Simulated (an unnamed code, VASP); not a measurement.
**Two plane-wave programs on Nb3Sn**

```
Nb Sn
1.0
     5.31926    0.00000    0.00000
     0.00000    5.31926    0.00000
     0.00000    0.00000    5.31926
Nb Sn
6 2
Direct
  0.25000 0.00000 0.50000
  0.50000 0.75000 0.00000
  0.75000 0.00000 0.50000
  0.50000 0.25000 0.00000
  0.00000 0.50000 0.75000
  0.00000 0.50000 0.25000
  0.00000 0.00000 0.00000
  0.50000 0.50000 0.50000
```

Alike in both runs: functional PBE; k mesh 8 × 8 × 8; occupations gaussian, width 0.1 eV; no spin polarisation.

The unnamed code relaxed the structure, and its values are those at the end. VASP's run is a single point on that final structure, the one shown.

|  | VASP | unnamed code |
| --- | --- | --- |
| version | VASP 6.6.1 | unnamed code |
| potentials or method | VASP PAW PBE potentials, release 64 (Nb_sv, Sn_d) | scalar-relativistic, plane waves |
| plane-wave cutoff (eV) | 500 | 1116 |
| valence electrons in the cell | 106 | 106 |

|  | VASP | unnamed code | unnamed code less VASP |
| --- | --- | --- | --- |
| gap on the k mesh at the Fermi level (eV) | none | none | - |
| pressure (GPa) | -0.3 | 0.0 | +0.29 |

A gap of «none» marks a metal or a gap that the smearing closes. The functional is the same, so the differences come from potentials, cutoffs and numerics.

Cost of the runs:

- unnamed code: 9.9 min of wall time on 2 threads of an AMD EPYC (Zen 3), started by `dft run input.yaml --threads 2 --pin off --max-ram 5120MiB --backend cpu --events-out ev --progress --plain --runs-dir out`.

Each run was timed once on a shared host, so it is rough. The unnamed code's time covers its whole relaxation, of 5 steps. The unnamed code was a development build. These times show the scale of the cost.
